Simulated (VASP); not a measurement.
# Hf8HO16 (a cell with a defect) in VASP: a series of runs, part 2 of 3

VASP 6.6.1. Earlier steps stand in the parts before.

## Step 4: Single point, PBE

Contents of INCAR:

```
PREC = Accurate
ENCUT = 520
EDIFF = 1E-6
ISMEAR = -1
SIGMA = 0.01
LREAL = F
LASPH = T
NELM = 120
ALGO = Normal
ISIF = 2
LWAVE = F
LCHARG = F
GGA = PE
NELECT = 176.0
NBANDS = 106
GGA_COMPAT = F
```

Contents of KPOINTS:

```
Automatic mesh
0
Gamma
  1 1 1
  0.25 0.25 0.25
```

Contents of POSCAR:

```
Hf8HO16
1.0
    0.0000000000      5.0697034800      5.1017273300
    5.2943205200      0.0000000000      5.1017273300
    5.2943205200      5.0697034800      0.0000000000
Hf O H
8 16 1
Direct
    0.2403003316     -0.0009684502      0.0252862072
    0.7444053073      0.4918981233      0.5474511150
    0.2834199382      0.4647372551      0.9878638806
    0.7759760431      0.9690262717      0.4917292626
    0.2276570865      0.0192931950      0.5049820146
    0.7280557738      0.5184463594      0.0021845676
    0.2597463781      0.4856023546      0.4736221541
    0.7549484413      1.0026946901      0.9634116234
    0.0380766752      0.3272872259      0.0417865755
    0.5376870464      0.8204594307      0.5448815933
    0.4175438646      0.4568201913      0.6621539958
    0.9112064602      0.9551876813      0.1643144300
    0.1030707705      0.3895123954      0.3452755694
    0.6129258733      0.8782073269      0.8534052503
    0.3530698794      0.6404226521      0.1147099443
    0.8496721933      0.1431401764      0.6120777945
    0.1367163127      0.8525762687      0.4062787581
    0.6410321350      0.3526185782      0.9057508339
    0.4051182458      0.0853117278      0.1416087987
    0.9036968540      0.5829072919      0.6475824330
    0.2133398297      0.1555485640      0.7085647784
    0.7330395719      0.6579804770      0.2103568257
    0.0759689452      0.7740396341      0.8534441888
    0.5862751684      0.2819535144      0.3388789394
    0.8968188183      0.6222174804      0.1674169938
```

Command:

```
$ cat potpaw_PBE.64/Hf_pv/POTCAR potpaw_PBE.64/O/POTCAR potpaw_PBE.64/H/POTCAR > POTCAR
$ mpirun -np 1 vasp_std > vasp.out
```

Run time: 6.9 min. Hardware: 1 thread of Intel Xeon 8259CL, shared host; peak memory 0.47 GiB.

It converged, with:

- Free energy: -250.7734 eV
- Largest force: 0.385 eV/Å

Forces in eV/Å, atoms in the order of the input:
```
Hf   0.110  0.024  0.056
Hf   0.166  0.026  0.083
Hf  -0.049 -0.040 -0.084
Hf  -0.112 -0.041 -0.065
Hf  -0.101 -0.038 -0.038
Hf  -0.138 -0.087 -0.113
Hf  -0.055  0.029 -0.041
Hf  -0.026  0.075 -0.052
O    0.049 -0.007  0.178
O    0.064 -0.018  0.101
O    0.041  0.029 -0.040
O    0.123 -0.017  0.011
O   -0.058  0.074 -0.028
O   -0.024  0.112  0.024
O    0.087 -0.048  0.089
O    0.142  0.006  0.066
O    0.014  0.010 -0.071
O   -0.057 -0.012 -0.035
O    0.094 -0.093  0.071
O    0.114 -0.110  0.082
O   -0.046  0.022 -0.142
O   -0.005 -0.109 -0.253
O   -0.027  0.077  0.153
O    0.063  0.061  0.140
H   -0.367  0.075 -0.090
```

Levels at points of the mesh, in eV from the Fermi level:
```
           k point  band 85  band 86  band 87  band 88  band 89  band 90  band 91  band 92
(0.25, 0.25, 0.25)    -0.83    -0.69    -0.48    -0.35     4.13     4.43     4.48     4.66
```

Caveat: the cell carries a net charge on a neutralising background, which shifts energy and pressure; the cell is charged against a uniform background, so pressure and absolute levels hang on convention; spin-orbit coupling is left out, which moves the levels of the heavy elements.

## Step 5: Single point, PBE

INCAR, as its differences from that of step 4:

```diff
@@ -13,4 +13,4 @@
 GGA = PE
+NBANDS = 106
 NELECT = 176.0
-NBANDS = 106
 GGA_COMPAT = F
```

KPOINTS is that of step 4.

Contents of POSCAR:

```
Hf8HO16
1.0
    0.0000000000      5.0697034800      5.1017273300
    5.2943205200      0.0000000000      5.1017273300
    5.2943205200      5.0697034800      0.0000000000
Hf O H
8 16 1
Direct
    0.2403954654      0.0033345342      0.0283176862
    0.7460403402      0.4968163610      0.5429786380
    0.2775810559      0.4717034027      0.9915839013
    0.7768322455      0.9748248741      0.4898061339
    0.2285502472      0.0223684941      0.5082384062
    0.7128393301      0.5263723312     -0.0092281595
    0.2628548944      0.4880182417      0.4750636081
    0.7620542182      0.9898212588      0.9699616748
    0.0295542878      0.3351329798      0.0487721866
    0.5444084684      0.8233565156      0.5362959597
    0.4136856429      0.4613509303      0.6648776344
    0.9124358338      0.9617742879      0.1627337538
    0.1101009107      0.3842990909      0.3495790310
    0.6128271264      0.8801405505      0.8524181349
    0.3500669967      0.6467936097      0.1105757231
    0.8479010408      0.1445794805      0.6160429610
    0.1357057854      0.8575262461      0.4060257007
    0.6374810225      0.3509906605      0.9044803626
    0.4077194728      0.0816132254      0.1437035070
    0.9045376030      0.5864787740      0.6457917271
    0.2158064264      0.1608548249      0.7120145041
    0.7443983287      0.6213242098      0.2120599768
    0.0873123025      0.7836740738      0.8428557080
    0.5813230865      0.2821142780      0.3382658043
    0.8820337020      0.4779039331      0.1871840582
```

Potentials or basis: VASP PAW PBE potentials, release 64 (Hf_pv, O, H).

Command:

```
$ cat potpaw_PBE.64/Hf_pv/POTCAR potpaw_PBE.64/O/POTCAR potpaw_PBE.64/H/POTCAR > POTCAR
$ mpirun -np 1 vasp_std > vasp.out
```

OUTCAR:

```text
PREC = Accurate
   ENCUT = 520
   EDIFF = 1E-6
   ISMEAR = -1
   LREAL = F
   LASPH = T
   NELM = 120
   ISIF = 2
   GGA = PE
   NELECT = 176.0

 ion  position               nearest neighbor table
   1  0.240  0.003  0.028-  21 2.04  15 2.15  19 2.16  12 2.18   9 2.19  17 2.25  14 2.26   4 3.40
                             3 3.45   7 3.48   6 3.50   8 3.52   5 3.55   8 3.72   7 3.75   5 3.78
   2  0.746  0.497  0.543-  10 2.10  20 2.10  22 2.10  16 2.15  18 2.15  11 2.21  13 2.24  25 2.35
                             6 3.29   3 3.37   8 3.39   4 3.44   7 3.47   5 3.52   7 3.78   5 3.82
   3  0.278  0.472  0.992-  23 2.02  11 2.13  18 2.15  13 2.16  15 2.23   9 2.23  19 2.32   6 3.34
                             2 3.37   1 3.45   5 3.49   8 3.55   7 3.56   5 3.74   7 3.78   8 3.78
   4  0.777  0.975  0.490-  24 2.03  12 2.14  17 2.14  14 2.18  16 2.23  10 2.24  20 2.31   1 3.40
                             2 3.44   6 3.44   5 3.51   8 3.53   7 3.57   5 3.72   7 3.76   6 3.80
   5  0.229  0.022  0.508-  10 2.05  21 2.15  13 2.16  17 2.17  19 2.23  23 2.23  16 2.27   8 3.41
                             7 3.43   3 3.49   4 3.51   2 3.52   1 3.55   4 3.72   3 3.74   1 3.78
   6  0.713  0.526  0.991-  18 2.06  25 2.10  14 2.11   9 2.13  20 2.13  15 2.16  22 2.21  24 2.27
                             2 3.29   3 3.34   7 3.44   4 3.44   1 3.50   8 3.51   4 3.80   1 3.85
   7  0.263  0.488  0.475-  11 2.03  24 2.11  20 2.17  15 2.18  21 2.19  17 2.25  13 2.27   5 3.43
                             6 3.44   2 3.47   1 3.48   3 3.56   4 3.57   1 3.75   4 3.76   3 3.78
   8  0.762  0.990  0.970-  12 2.04  16 2.11  23 2.12  19 2.15  18 2.20  14 2.24  22 2.37   2 3.39
                             5 3.41   6 3.51   1 3.52   4 3.53   3 3.55   1 3.72   3 3.78   4 3.81
   9  0.030  0.335  0.049-   6 2.13   1 2.19   3 2.23
  10  0.544  0.823  0.536-   5 2.05   2 2.10   4 2.24
  11  0.414  0.461  0.665-   7 2.03   3 2.13   2 2.21
  12  0.912  0.962  0.163-   8 2.04   4 2.14   1 2.18
  13  0.110  0.384  0.350-   5 2.16   3 2.16   2 2.24   7 2.27
  14  0.613  0.880  0.852-   6 2.11   4 2.18   8 2.24   1 2.26
  15  0.350  0.647  0.111-   1 2.15   6 2.16   7 2.18   3 2.23
  16  0.848  0.145  0.616-   8 2.11   2 2.15   4 2.23   5 2.27
  17  0.136  0.858  0.406-   4 2.14   5 2.17   7 2.25   1 2.25
  18  0.637  0.351  0.904-   6 2.06   3 2.15   2 2.15   8 2.20
  19  0.408  0.082  0.144-   8 2.15   1 2.16   5 2.23   3 2.32
  20  0.905  0.586  0.646-   2 2.10   6 2.13   7 2.17   4 2.31
  21  0.216  0.161  0.712-   1 2.04   5 2.15   7 2.19
  22  0.744  0.621  0.212-  25 1.06   2 2.10   6 2.21   8 2.37
  23  0.087  0.784  0.843-   3 2.02   8 2.12   5 2.23
  24  0.581  0.282  0.338-   4 2.03   7 2.11   6 2.27
  25  0.882  0.478  0.187-  22 1.06   6 2.10   2 2.35

  LATTYP: Found a face centered orthorhombic cell.
 ALAT       =    10.1394069600
 B/A-ratio  =     1.0063167107
 C/A-ratio  =     1.0443057549

  Lattice vectors:

 A1 = (  -5.2943205200,   0.0000000000,  -5.1017273300)
 A2 = (  -5.2943205200,   5.0697034800,   0.0000000000)
 A3 = (   0.0000000000,   5.0697034800,  -5.1017273300)

Analysis of symmetry for initial positions (statically):
=====================================================================
 Subroutine PRICEL returns:
 Original cell was already a primitive cell.

 Routine SETGRP: Setting up the symmetry group for a
 face centered orthorhombic supercell.

 Subroutine GETGRP returns: Found  1 space group operations
 (whereof  1 operations were pure point group operations)
 out of a pool of  8 trial point group operations.

The static configuration has the point symmetry C_1 .

Analysis of symmetry for dynamics (positions and initial velocities):
=====================================================================
 Subroutine PRICEL returns:
 Original cell was already a primitive cell.
[... 120 lines left out ...]
   ions per type =               8  16   1
   NGX,Y,Z   is equivalent  to a cutoff of  12.48, 12.66, 12.70 a.u.
   NGXF,Y,Z  is equivalent  to a cutoff of  24.96, 25.32, 25.40 a.u.
 SYSTEM =  unknown system
   PREC   = accura    normal or accurate (medium, high low for compatibility)
   ISTART =      0    job   : 0-new  1-cont  2-samecut
   ICHARG =      2    charge: 1-file 2-atom 10-const
   ISPIN  =      1    spin polarized calculation?
   LNONCOLLINEAR =      F non collinear calculations
   LSORBIT =      F    spin-orbit coupling
   LASPH  =      T    aspherical Exc in radial PAW
   ENCUT  =  520.0 eV  38.22 Ry    6.18 a.u.  13.37 13.67 13.63*2*pi/ulx,y,z
   NELM   =    120;   NELMIN=  2; NELMDL= -5     # of ELM steps
   EDIFF  = 0.1E-05   stopping-criterion for ELM
   LREAL  =      F    real-space projection
   EDIFFG = 0.1E-04   stopping-criterion for IOM
   NSW    =      0    number of steps for IOM
   IBRION =     -1    ionic relax: 0-MD 1-quasi-New 2-CG
   NFREE  =      0    steps in history (QN), initial steepest desc. (CG)
   ISIF   =      2    stress and relaxation
   ISYM   =      2    0-nonsym 1-usesym 2-fastsym
   POTIM  = 0.5000    time-step for ionic-motion
   TEBEG  =    0.0;   TEEND  =   0.0 temperature during run
   PSTRESS=    0.0 pullay stress
   NELECT =     176.0000    total number of electrons
   NUPDOWN=      -1.0000    fix difference up-down
   EMIN   =  10.00;   EMAX   =-10.00  energy-range for DOS
   EFERMI =   0.00;   METHOD = LEGACY
   ISMEAR =    -1;   SIGMA  =   0.01  broadening in eV -4-tet -1-fermi 0-gaus
   EFERMI_NEDOS =   21; number of points for ismear=-14 and -15
   IALGO  =     38    algorithm
   IMIX   =      4    mixing-type and parameters
     AMIX     =   0.40;   BMIX     =  1.00
     AMIX_MAG =   1.60;   BMIX_MAG =  1.00
  volume/ion in A,a.u.               =      10.95        73.93
  Fermi-wavevector in a.u.,A,eV,Ry     =   1.412751  2.669713 27.155408  1.995866
  Thomas-Fermi vector in A             =   2.534468
   LORBIT       =      0    0 simple, 1 ext, 2 COOP (PROOUT), +10 PAW based schemes
   GGA     = PE    functional components
   LHFCALC =     F    Hartree Fock is set to
   AEXX    =    0.0000 exact exchange contribution
   IVDW    =     0    specifies the selected vdW correction
   LEPSILON=     F    determine dielectric tensor
   LRPA    =     F    only Hartree local field effects (RPA)
 non-spin polarized calculation
  energy-cutoff  :      520.00
  volume of cell :      273.87
 maximum number of plane-waves:      7389
 NGX is ok and might be reduce to    54
   NGX = 27   NGY = 27   NGZ = 27

 number of electron     176.0000003 magnetization

 Free energy of the ion-electron system (eV)
  ---------------------------------------------------
  ext. energy  EPLUGINS =         0.00000000
  ---------------------------------------------------
  free energy    TOTEN  =      -250.86135595 eV

  energy without entropy =     -250.86135595  energy(sigma->0) =     -250.86135595

 E-fermi :   3.6190     XC(G=0): -11.5655

 val. band max:        3.2851822967   @ k =   0.0000  -0.0000  -0.2500
 cond. band min:       7.7439668980   @ k =   0.2500   0.2500   0.2500
 fundamental gap:      4.4587846013
 Fermi energy:         3.6189758750

 k-point     1 :       0.2500    0.2500    0.2500
  band No.  band energies     occupation
      1     -26.4896      2.00000
      2     -26.3024      2.00000
      3     -26.2825      2.00000
      4     -26.2574      2.00000
      5     -26.2261      2.00000
      6     -26.2204      2.00000
[... 401 lines left out ...]
     99       9.0279      0.00000
    100       9.0843      0.00000
 [bands above 100 left out]

------------------------ aborting loop because EDIFF is reached ----------------------------------------

  FORCE on cell =-STRESS in cart. coord.  units (eV):
  Direction    XX          YY          ZZ          XY          YZ          ZX
  --------------------------------------------------------------------------------------
  -------------------------------------------------------------------------------------
  Total      -13.1851747    -10.6165455    -10.3562471      3.5646952      1.0517754      0.0226761
  in kB      -77.1358806    -62.1088916    -60.5860945     20.8541719      6.1530944      0.1326596
  external PRESSURE =     -66.6102889 kB  Pullay stress =       0.0000000 kB

 VOLUME and BASIS-vectors are now :
 -----------------------------------------------------------------------------
  energy-cutoff  :      520.00
  volume of cell :      273.87
      direct lattice vectors                 reciprocal lattice vectors
     0.000000000  5.069703480  5.101727330    -0.094440825  0.098625097  0.098006022
     5.294320520  0.000000000  5.101727330     0.094440825 -0.098625097  0.098006022
     5.294320520  5.069703480  0.000000000     0.094440825  0.098625097 -0.098006022

 POSITION                                       TOTAL-FORCE (eV/Angst)
 -----------------------------------------------------------------------------------
      0.16758      1.36230      1.24344         0.050410      0.008768      0.082981
      5.50501      6.53494      6.34072         0.072966      0.011974      0.037246
      7.74711      6.43429      3.82265        -0.096991     -0.039955     -0.092018
      7.75423      6.42148      8.93648        -0.124188     -0.028778     -0.093723
      2.80920      3.73530      1.28012        -0.135733     -0.048754     -0.069123
      8.03225      8.63680      6.32212        -0.137850     -0.003559     -0.017792
[... 17 lines left out ...]
      3.28449      4.66204      4.40502         0.043936      0.067132      0.136607
      3.52119      5.42062      6.93803         0.247640      0.047547      0.415503
 -----------------------------------------------------------------------------------
    total drift:                               -0.000565      0.000132     -0.000047

  FREE ENERGIE OF THE ION-ELECTRON SYSTEM (eV)
  ---------------------------------------------------
  free  energy   TOTEN  =      -250.8613559492 eV

  energy  without entropy=     -250.8613559492  energy(sigma->0) =     -250.86135595
```

Wall time 6.4 min (1 thread of Intel Xeon 8259CL, shared host); peak memory 0.46 GiB.

What came out:

* Free energy: -250.8614 eV
* Largest force: 0.486 eV/Å

Forces in eV/Å, atoms in the order of the input:
```
Hf   0.050  0.009  0.083
Hf   0.073  0.012  0.037
Hf  -0.097 -0.040 -0.092
Hf  -0.124 -0.029 -0.094
Hf  -0.136 -0.049 -0.069
Hf  -0.138 -0.004 -0.018
Hf  -0.085  0.039 -0.122
Hf  -0.071 -0.043  0.016
O   -0.001 -0.010  0.129
O    0.061  0.011  0.052
O    0.000  0.013 -0.086
O    0.019  0.005 -0.114
O   -0.089  0.078 -0.081
O   -0.095  0.141 -0.056
O    0.020 -0.018  0.052
O    0.100 -0.015  0.055
O   -0.031 -0.012 -0.085
O   -0.009  0.012  0.001
O    0.033 -0.127  0.054
O    0.094 -0.117  0.012
O   -0.095  0.032 -0.187
O    0.207 -0.030 -0.111
O    0.022  0.027  0.069
O    0.044  0.067  0.137
H    0.248  0.048  0.416
```

Caveat: the cell carries a net charge on a neutralising background, which shifts energy and pressure; the cell is charged against a uniform background, so pressure and absolute levels hang on convention; spin-orbit coupling is left out, which moves the levels of the heavy elements.

(Continued in part 3 of 3.)
